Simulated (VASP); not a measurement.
# Si6B (R-3) in VASP: single point with PBE

Aim: the single point of Si6B with PBE.

Everything below comes from runs of VASP 6.6.1. Logs are shortened: lines on timing, memory, paths and dates and some standing lists are left out, and cuts for length are marked.

## Step 1: The cell of the first run

The structure is trigonal, space group R-3 (No. 148). The conventional cell has a = 5.075 Å, b = 5.075 Å, c = 12.630 Å, α = 90.00°, β = 90.00°, γ = 120.00°. Within 2.9 Å of Si (site symmetry 1) lie 1 B at 2.15 Å and 10 Si at 2.52 to 2.83 Å. B (site symmetry -3) has 6 Si at 2.15 Å within 2.8 Å.

The cell was generated, and may not be a known phase.

## Step 2: Single point, PBE

INCAR reads:

```
  PREC = Accurate
  ENCUT = 500
  EDIFF = 1E-6
  ISMEAR = 0
  SIGMA = 0.2
  LREAL = F
  LASPH = T
  NELM = 120
  ALGO = Normal
  ISIF = 2
  LWAVE = F
  LCHARG = T
  GGA = PE
  LELF = T
  LVHAR = T
  NBANDS = 22
  GGA_COMPAT = F
```

KPOINTS reads:

```
regular mesh
0
Gamma
  4 4 4
```

POSCAR reads:

```
Si6B
1.0
    2.5375082371      1.4650310638      4.2100149699
   -2.5375082371      1.4650310638      4.2100149699
    0.0000000000     -2.9300621276      4.2100149699
Si B
6 1
Direct
    0.4518346223      0.0839659330      0.7172289044
    0.7172289044      0.4518346223      0.0839659330
    0.0839659330      0.7172289044      0.4518346223
    0.5481653777      0.9160340670      0.2827710956
    0.2827710956      0.5481653777      0.9160340670
    0.9160340670      0.2827710956      0.5481653777
    0.0000000000      0.0000000000      0.0000000000
```

Potentials or basis: VASP PAW PBE potentials, release 64 (Si, B).

Command:

```console
$ cat potpaw_PBE.64/Si/POTCAR potpaw_PBE.64/B/POTCAR > POTCAR
$ mpirun -np 1 vasp_std > vasp.out
```

OUTCAR:

```text
PREC = Accurate
   ENCUT = 500
   EDIFF = 1E-6
   ISMEAR = 0
   LREAL = F
   LASPH = T
   NELM = 120
   ISIF = 2
   GGA = PE

 ion  position               nearest neighbor table
   1  0.452  0.084  0.717-   7 2.15   4 2.52   5 2.63   6 2.63   3 2.79   2 2.79   3 2.80   2 2.80
                             4 2.81   6 2.83   5 2.83
   2  0.717  0.452  0.084-   7 2.15   5 2.52   4 2.63   6 2.63   1 2.79   3 2.79   3 2.80   1 2.80
                             5 2.81   6 2.83   4 2.83
   3  0.084  0.717  0.452-   7 2.15   6 2.52   5 2.63   4 2.63   1 2.79   2 2.79   1 2.80   2 2.80
                             6 2.81   4 2.83   5 2.83
   4  0.548  0.916  0.283-   7 2.15   1 2.52   2 2.63   3 2.63   6 2.79   5 2.79   6 2.80   5 2.80
                             1 2.81   3 2.83   2 2.83
   5  0.283  0.548  0.916-   7 2.15   2 2.52   1 2.63   3 2.63   4 2.79   6 2.79   6 2.80   4 2.80
                             2 2.81   3 2.83   1 2.83
   6  0.916  0.283  0.548-   7 2.15   3 2.52   2 2.63   1 2.63   4 2.79   5 2.79   4 2.80   5 2.80
                             3 2.81   1 2.83   2 2.83
   7  0.000  0.000  0.000-   2 2.15   5 2.15   4 2.15   1 2.15   3 2.15   6 2.15

  LATTYP: Found a trigonal (rhomboedric) cell.
 ALAT       =     5.1292777384
 COS(alpha) =     0.5105227791

  Lattice vectors:

 A1 = (   2.5375082371,   1.4650310638,   4.2100149699)
 A2 = (  -2.5375082371,   1.4650310638,   4.2100149699)
 A3 = (   0.0000000000,  -2.9300621276,   4.2100149699)

Analysis of symmetry for initial positions (statically):
=====================================================================
 Subroutine PRICEL returns:
 Original cell was already a primitive cell.

 Routine SETGRP: Setting up the symmetry group for a
 trigonal (rhombohedral) supercell.

 Subroutine GETGRP returns: Found  6 space group operations
 (whereof  6 operations were pure point group operations)
 out of a pool of 12 trial point group operations.

The static configuration has the point symmetry S_6 .

Analysis of symmetry for dynamics (positions and initial velocities):
=====================================================================
 Subroutine PRICEL returns:
 Original cell was already a primitive cell.

 Routine SETGRP: Setting up the symmetry group for a
 trigonal (rhombohedral) supercell.

 Subroutine GETGRP returns: Found  6 space group operations
 (whereof  6 operations were pure point group operations)
 out of a pool of 12 trial point group operations.

The dynamic configuration has the point symmetry S_6 .

 Subroutine INISYM returns: Found  6 space group operations
 (whereof  6 operations are pure point group operations),
[... 101 lines left out ...]
   ISIF   =      2    stress and relaxation
   ISYM   =      2    0-nonsym 1-usesym 2-fastsym
   POTIM  = 0.5000    time-step for ionic-motion
   TEBEG  =    0.0;   TEEND  =   0.0 temperature during run
   PSTRESS=    0.0 pullay stress
   NELECT =      27.0000    total number of electrons
   NUPDOWN=      -1.0000    fix difference up-down
   EMIN   =  10.00;   EMAX   =-10.00  energy-range for DOS
   EFERMI =   0.00;   METHOD = LEGACY
   ISMEAR =     0;   SIGMA  =   0.20  broadening in eV -4-tet -1-fermi 0-gaus
   EFERMI_NEDOS =   21; number of points for ismear=-14 and -15
   IALGO  =     38    algorithm
   IMIX   =      4    mixing-type and parameters
     AMIX     =   0.40;   BMIX     =  1.00
     AMIX_MAG =   1.60;   BMIX_MAG =  1.00
  volume/ion in A,a.u.               =      13.42        90.53
  Fermi-wavevector in a.u.,A,eV,Ry     =   1.080521  2.041888 15.885137  1.167525
  Thomas-Fermi vector in A             =   2.216514
   LORBIT       =      0    0 simple, 1 ext, 2 COOP (PROOUT), +10 PAW based schemes
   GGA     = PE    functional components
   LHFCALC =     F    Hartree Fock is set to
   AEXX    =    0.0000 exact exchange contribution
   IVDW    =     0    specifies the selected vdW correction
   LEPSILON=     F    determine dielectric tensor
   LRPA    =     F    only Hartree local field effects (RPA)
 non-spin polarized calculation
 Gauss-broadening in eV      SIGMA  =   0.20
  energy-cutoff  :      500.00
  volume of cell :       93.91
 maximum number of plane-waves:      2415
 NGX is ok and might be reduce to    40

 number of electron      27.0000000 magnetization

 Free energy of the ion-electron system (eV)
  ---------------------------------------------------
  ext. energy  EPLUGINS =         0.00000000
  ---------------------------------------------------
  free energy    TOTEN  =       -35.90247600 eV

  energy without entropy =      -35.86996879  energy(sigma->0) =      -35.88622240

 E-fermi :   9.7186     XC(G=0): -11.2287

 val. band max:        9.4343789881   @ k =   0.5000   0.2500  -0.0000
 cond. band min:       9.7734172815   @ k =   0.5000   0.5000  -0.0000
 fundamental gap:      0.3390382934
 Fermi energy:         9.7185704243

 k-point     1 :       0.0000    0.0000    0.0000
  band No.  band energies     occupation
      1      -4.7290      2.00000
      2       2.4204      2.00000
      3       2.6213      2.00000
      4       2.6213      2.00000
      5       3.2554      2.00000
      6       3.3814      2.00000
[... 339 lines left out ...]
     21      14.0297      0.00000
     22      14.6420      0.00000

------------------------ aborting loop because EDIFF is reached ----------------------------------------

  FORCE on cell =-STRESS in cart. coord.  units (eV):
  Direction    XX          YY          ZZ          XY          YZ          ZX
  --------------------------------------------------------------------------------------
  -------------------------------------------------------------------------------------
  Total        0.0004697      0.0004697      0.2188968      0.0000000      0.0000000      0.0000000
  in kB        0.0080133      0.0080133      3.7347444      0.0000002      0.0000000      0.0000000
  external PRESSURE =       1.2502570 kB  Pullay stress =       0.0000000 kB

 VOLUME and BASIS-vectors are now :
 -----------------------------------------------------------------------------
  energy-cutoff  :      500.00
  volume of cell :       93.91
      direct lattice vectors                 reciprocal lattice vectors
     2.537508237  1.465031064  4.210014970     0.197043695  0.113763231  0.079176282
    -2.537508237  1.465031064  4.210014970    -0.197043695  0.113763231  0.079176282
     0.000000000 -2.930062128  4.210014970     0.000000000 -0.227526461  0.079176282

 POSITION                                       TOTAL-FORCE (eV/Angst)
 -----------------------------------------------------------------------------------
      0.93347     -1.31656      5.27527        -0.032411      0.006020     -0.004374
      0.67344      1.46669      5.27527         0.010992     -0.031078     -0.004374
     -1.60691     -0.15013      5.27527         0.021419      0.025059     -0.004374
     -0.93347      1.31656      7.35477         0.032411     -0.006020      0.004374
     -0.67344     -1.46669      7.35477        -0.010992      0.031078      0.004374
      1.60691      0.15013      7.35477        -0.021419     -0.025059      0.004374
      0.00000      0.00000      0.00000        -0.000000     -0.000000     -0.000000
 -----------------------------------------------------------------------------------
    total drift:                                0.000000     -0.000000      0.000000

  FREE ENERGIE OF THE ION-ELECTRON SYSTEM (eV)
  ---------------------------------------------------
  free  energy   TOTEN  =       -35.9024760049 eV

  energy  without entropy=      -35.8699687897  energy(sigma->0) =      -35.88622240
```

stdout:

```text
POSCAR found type information on POSCAR SiB
 POSCAR found :  2 types and       7 ions
 scaLAPACK will be used
 LDA part: xc-table for (Slater+PW92), standard interpolation
 POSCAR, INCAR and KPOINTS ok, starting setup
 FFT: planning ... GRIDC
 FFT: planning ... GRID_SOFT
 FFT: planning ... GRID
 WAVECAR not read
 entering main loop
```

Wall time 34 s (1 thread of Intel Xeon 8481C, shared host); peak memory 0.23 GiB.

What came out:

```yaml
Free_energy: -35.9025 eV
Pressure: 0.1 GPa
Largest_force: 0.033 eV/Å
Band_gap_on_the_k_mesh: zero (an odd number of electrons rules out a gap without spin polarisation)
```

Forces in eV/Å, atoms in the order of the input:
```
Si  -0.032  0.006 -0.004
Si   0.011 -0.031 -0.004
Si   0.021  0.025 -0.004
Si   0.032 -0.006  0.004
Si  -0.011  0.031  0.004
Si  -0.021 -0.025  0.004
B    0.000  0.000  0.000
```

Levels at points of the mesh, in eV from the Fermi level:
```
           k point  band 10  band 11  band 12  band 13  band 14  band 15  band 16  band 17
(0.00, 0.00, 0.00)    -4.32    -4.32    -3.53    -3.53    -3.26    -2.75     4.76     4.76
(0.50, 0.00, 0.00)    -2.47    -1.91    -1.66    -1.54    -0.83     1.62     2.59     3.24
(0.50, 0.50, 0.00)    -1.33    -1.26    -0.92    -0.58     0.05     0.19     0.95     1.29
(0.50, 0.50, 0.50)    -2.20    -1.99    -1.99    -1.84    -1.20     2.70     3.00     3.00
```

Caveat: the k points lie up to 0.38 Å⁻¹ apart, too coarse for converged energies and pressures of a metal; an odd number of electrons without spin polarisation forces a metal; a magnetic or distorted state may lie lower.

The gap in the log of VASP goes by the Fermi energy; the results here count the filled bands.